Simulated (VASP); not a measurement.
# F2 in VASP: single point with PBEsol

Aim: the single point of F2 with PBEsol.

Everything below comes from runs of VASP 6.6.1. Logs are shortened: lines on timing, memory, paths and dates and some standing lists are left out, and cuts for length are marked.

## (1) The cell of the first run

The cell holds a molecule in a box, 2 atoms: a = 12.000 Å, b = 12.200 Å, c = 12.400 Å, α = 90.00°, β = 90.00°, γ = 90.00°.

## (2) Single point, PBEsol

File POSCAR:

```
F
1.0
   12.0000000000      0.0000000000      0.0000000000
    0.0000000000     12.2000000000      0.0000000000
    0.0000000000      0.0000000000     12.4000000000
F
2
Direct
    0.5000000000      0.5000000000      0.4436255946
    0.5000000000      0.5000000000      0.5563744054
```

File INCAR.step1:

```
SYSTEM = F
PREC = Accurate
ENCUT = 520
EDIFF = 1E-6
ISMEAR = 0
SIGMA = 0.01
LREAL = .False.
LASPH = .True.
NELM = 120
ALGO = Normal
ISIF = 2
LWAVE = .False.
LCHARG = .True.
GGA = PS
NBANDS = 14
GGA_COMPAT = .False.
NEDOS = 2001
LORBIT = 11
NELMDL = -8
```

File INCAR.step2:

```
SYSTEM = F
PREC = Accurate
ENCUT = 520
EDIFF = 1E-6
ISMEAR = 0
SIGMA = 0.01
LREAL = .False.
LASPH = .True.
NELM = 120
ALGO = Normal
ISIF = 2
LWAVE = .False.
LCHARG = .False.
GGA = PS
LORBIT = 10
NEDOS = 2001
ICHARG = 11
GGA_COMPAT = .False.
NELMDL = -8
```

File KPOINTS:

```
Automatic mesh
0
Gamma
  1 1 1
  0 0 0
```

Potentials or basis: VASP PAW PBE potentials, release 64 (F).

Launch:

```console
cat potpaw_PBE.64/F/POTCAR > POTCAR
cp INCAR.step1 INCAR
mpirun -np 1 vasp_std > vasp.out
cp INCAR.step2 INCAR
mpirun -np 1 vasp_std > vasp.out
```

OUTCAR:

```text
SYSTEM = F
   PREC = Accurate
   ENCUT = 520
   EDIFF = 1E-6
   ISMEAR = 0
   LREAL = .False.
   LASPH = .True.
   NELM = 120
   ISIF = 2
   GGA = PS
   LORBIT = 10
   ICHARG = 11
   NELMDL = -8

 ion  position               nearest neighbor table
   1  0.500  0.500  0.444-   2 1.40
   2  0.500  0.500  0.556-   1 1.40

  LATTYP: Found a simple orthorhombic cell.
 ALAT       =    12.0000000000
 B/A-ratio  =     1.0166666667
 C/A-ratio  =     1.0333333333

  Lattice vectors:

 A1 = (  12.0000000000,   0.0000000000,   0.0000000000)
 A2 = (   0.0000000000,  12.2000000000,   0.0000000000)
 A3 = (   0.0000000000,   0.0000000000,  12.4000000000)

Analysis of symmetry for initial positions (statically):
=====================================================================
 Subroutine PRICEL returns:
 Original cell was already a primitive cell.

 Routine SETGRP: Setting up the symmetry group for a
 simple orthorhombic supercell.

 Subroutine GETGRP returns: Found  8 space group operations
 (whereof  8 operations were pure point group operations)
 out of a pool of  8 trial point group operations.

The static configuration has the point symmetry D_2h.

Analysis of symmetry for dynamics (positions and initial velocities):
=====================================================================
 Subroutine PRICEL returns:
 Original cell was already a primitive cell.

 Routine SETGRP: Setting up the symmetry group for a
 simple orthorhombic supercell.

 Subroutine GETGRP returns: Found  8 space group operations
 (whereof  8 operations were pure point group operations)
 out of a pool of  8 trial point group operations.

The dynamic configuration has the point symmetry D_2h.

 Subroutine INISYM returns: Found  8 space group operations
 (whereof  8 operations are pure point group operations),
 and found     1 'primitive' translations

----------------------------------------------------------------------------------------

                                     Primitive cell

  volume of cell :    1815.3600

  direct lattice vectors                    reciprocal lattice vectors
    12.000000000  0.000000000  0.000000000     0.083333333  0.000000000  0.000000000
     0.000000000 12.200000000  0.000000000     0.000000000  0.081967213  0.000000000
     0.000000000  0.000000000 12.400000000     0.000000000  0.000000000  0.080645161

  length of vectors
    12.000000000 12.200000000 12.400000000     0.083333333  0.081967213  0.080645161

  position of ions in fractional coordinates (direct lattice)
     0.500000000  0.500000000  0.443625595
     0.500000000  0.500000000  0.556374405

  ion indices of the primitive-cell ions
   primitive index   ion index
                 1           1
                 2           2

----------------------------------------------------------------------------------------

 KPOINTS: Automatic mesh

Automatic generation of k-mesh.
 Grid dimensions read from file:
 generate k-points for:    1    1    1

 Generating k-lattice:

  Cartesian coordinates                     Fractional coordinates (reciprocal lattice)
     0.083333333  0.000000000  0.000000000     1.000000000  0.000000000  0.000000000
     0.000000000  0.081967213  0.000000000     0.000000000  1.000000000  0.000000000
     0.000000000  0.000000000  0.080645161     0.000000000  0.000000000  1.000000000

  Length of vectors
     0.083333333  0.081967213  0.080645161

  Shift w.r.t. Gamma in fractional coordinates (k-lattice)
     0.000000000  0.000000000  0.000000000

 Subroutine IBZKPT returns following result:
 ===========================================

 Found      1 irreducible k-points:

 Following reciprocal coordinates:
            Coordinates               Weight
  0.000000  0.000000  0.000000      1.000000
   k-points           NKPTS =      1   k-points in BZ     NKDIM =      1   number of bands    NBANDS=     11
   number of dos      NEDOS =   2001   number of ions     NIONS =      2
   total plane-waves  NPLWV = 829440
   dimension x,y,z NGX =    90 NGY =   96 NGZ =   96
   dimension x,y,z NGXF=   180 NGYF=  192 NGZF=  192
   ions per type =               2
   NGX,Y,Z   is equivalent  to a cutoff of  12.47, 13.08, 12.87 a.u.
   NGXF,Y,Z  is equivalent  to a cutoff of  24.94, 26.16, 25.74 a.u.
 SYSTEM =  F
   PREC   = accura    normal or accurate (medium, high low for compatibility)
   ISTART =      0    job   : 0-new  1-cont  2-samecut
   ICHARG =     11    charge: 1-file 2-atom 10-const
   ISPIN  =      1    spin polarized calculation?
   LNONCOLLINEAR =      F non collinear calculations
   LSORBIT =      F    spin-orbit coupling
   LASPH  =      T    aspherical Exc in radial PAW
   ENCUT  =  520.0 eV  38.22 Ry    6.18 a.u.  22.31 22.68 23.06*2*pi/ulx,y,z
   NELM   =    120;   NELMIN=  2; NELMDL= -8     # of ELM steps
   EDIFF  = 0.1E-05   stopping-criterion for ELM
   LREAL  =      F    real-space projection
   EDIFFG = 0.1E-04   stopping-criterion for IOM
   NSW    =      0    number of steps for IOM
   IBRION =     -1    ionic relax: 0-MD 1-quasi-New 2-CG
   NFREE  =      0    steps in history (QN), initial steepest desc. (CG)
   ISIF   =      2    stress and relaxation
   ISYM   =      2    0-nonsym 1-usesym 2-fastsym
   POTIM  = 0.5000    time-step for ionic-motion
   TEBEG  =    0.0;   TEEND  =   0.0 temperature during run
   PSTRESS=    0.0 pullay stress
   NELECT =      14.0000    total number of electrons
   NUPDOWN=      -1.0000    fix difference up-down
   EMIN   =  10.00;   EMAX   =-10.00  energy-range for DOS
   EFERMI =   0.00;   METHOD = LEGACY
   ISMEAR =     0;   SIGMA  =   0.01  broadening in eV -4-tet -1-fermi 0-gaus
   EFERMI_NEDOS =   21; number of points for ismear=-14 and -15
   IALGO  =     38    algorithm
   IMIX   =      4    mixing-type and parameters
     AMIX     =   0.40;   BMIX     =  1.00
     AMIX_MAG =   1.60;   BMIX_MAG =  1.00
  volume/ion in A,a.u.               =     907.68      6125.33
  Fermi-wavevector in a.u.,A,eV,Ry     =   0.323442  0.611217  1.423371  0.104615
  Thomas-Fermi vector in A             =   1.212697
   LORBIT       =     10    0 simple, 1 ext, 2 COOP (PROOUT), +10 PAW based schemes
   GGA     = PS    functional components
   LHFCALC =     F    Hartree Fock is set to
   AEXX    =    0.0000 exact exchange contribution
   IVDW    =     0    specifies the selected vdW correction
   LEPSILON=     F    determine dielectric tensor
   LRPA    =     F    only Hartree local field effects (RPA)
 non-spin polarized calculation
 Gauss-broadening in eV      SIGMA  =   0.01
  energy-cutoff  :      520.00
  volume of cell :     1815.36
 maximum number of plane-waves:     48907
 NGX is ok and might be reduce to    90

 number of electron      13.9999995 magnetization

 Free energy of the ion-electron system (eV)
  ---------------------------------------------------
  ext. energy  EPLUGINS =         0.00000000
  ---------------------------------------------------
  free energy    TOTEN  =        -3.86425609 eV

  energy without entropy =       -3.86425609  energy(sigma->0) =       -3.86425609

 E-fermi :  -9.2053     XC(G=0):  -0.2941

 val. band max:       -9.2554896384   @ k =   0.0000   0.0000   0.0000
 cond. band min:      -5.5979743211   @ k =   0.0000   0.0000   0.0000
 fundamental gap:      3.6575153173
 Fermi energy:        -9.2052959274

 k-point     1 :       0.0000    0.0000    0.0000
  band No.  band energies     occupation
      1     -34.0974      2.00000
      2     -27.3773      2.00000
      3     -15.4296      2.00000
      4     -12.8131      2.00000
      5     -12.8130      2.00000
      6      -9.2556      2.00000
      7      -9.2555      2.00000
      8      -5.5980      0.00000
      9      -0.1965      0.00000
     10       0.6744      0.00000
     11       0.8184      0.00000

------------------------ aborting loop because EDIFF is reached ----------------------------------------

  FORCE on cell =-STRESS in cart. coord.  units (eV):
  Direction    XX          YY          ZZ          XY          YZ          ZX
  --------------------------------------------------------------------------------------
  -------------------------------------------------------------------------------------
  Total       -0.1210210     -0.1189364      0.5177268      0.0000000      0.0000000      0.0000000
  in kB       -0.1068092     -0.1049693      0.4569287      0.0000000      0.0000000      0.0000000
  external PRESSURE =       0.0817167 kB  Pullay stress =       0.0000000 kB

 VOLUME and BASIS-vectors are now :
 -----------------------------------------------------------------------------
  energy-cutoff  :      520.00
  volume of cell :     1815.36
      direct lattice vectors                 reciprocal lattice vectors
    12.000000000  0.000000000  0.000000000     0.083333333  0.000000000  0.000000000
     0.000000000 12.200000000  0.000000000     0.000000000  0.081967213  0.000000000
     0.000000000  0.000000000 12.400000000     0.000000000  0.000000000  0.080645161

 POSITION                                       TOTAL-FORCE (eV/Angst)
 -----------------------------------------------------------------------------------
      6.00000      6.10000      5.50096         0.000000      0.000000     -0.439768
      6.00000      6.10000      6.89904         0.000000      0.000000      0.439768
 -----------------------------------------------------------------------------------
    total drift:                                0.000000     -0.000000      0.000000

  FREE ENERGIE OF THE ION-ELECTRON SYSTEM (eV)
  ---------------------------------------------------
  free  energy   TOTEN  =        -3.8642560923 eV

  energy  without entropy=       -3.8642560923  energy(sigma->0) =       -3.86425609

 total charge

# of ion       s       p       d       tot
------------------------------------------
    1        1.762   4.124   0.000   5.887
    2        1.762   4.124   0.000   5.887
--------------------------------------------------
tot          3.525   8.248   0.000  11.773
```

Wall time 5.4 min (1 thread of Intel Xeon 8481C, shared host); peak memory 1.3 GiB.

Results:

| Item | Value |
| --- | --- |
| Valence electrons inside the program's atomic spheres | F 5.89 |

Levels at points of the mesh, in eV from the valence-band top:
| k point | band 3 | band 4 | band 5 | band 6 | band 7 | band 8 | band 9 | band 10 | band 11 |
| --- | --- | --- | --- | --- | --- | --- | --- | --- | --- |
| (0.00, 0.00, 0.00) | -6.17 | -3.56 | -3.56 | 0.00 | 0.00 | 3.66 | 9.06 | 9.93 | 10.07 |

Caveat: the PAW data sets were made with another functional, which shifts forces and pressure a little.
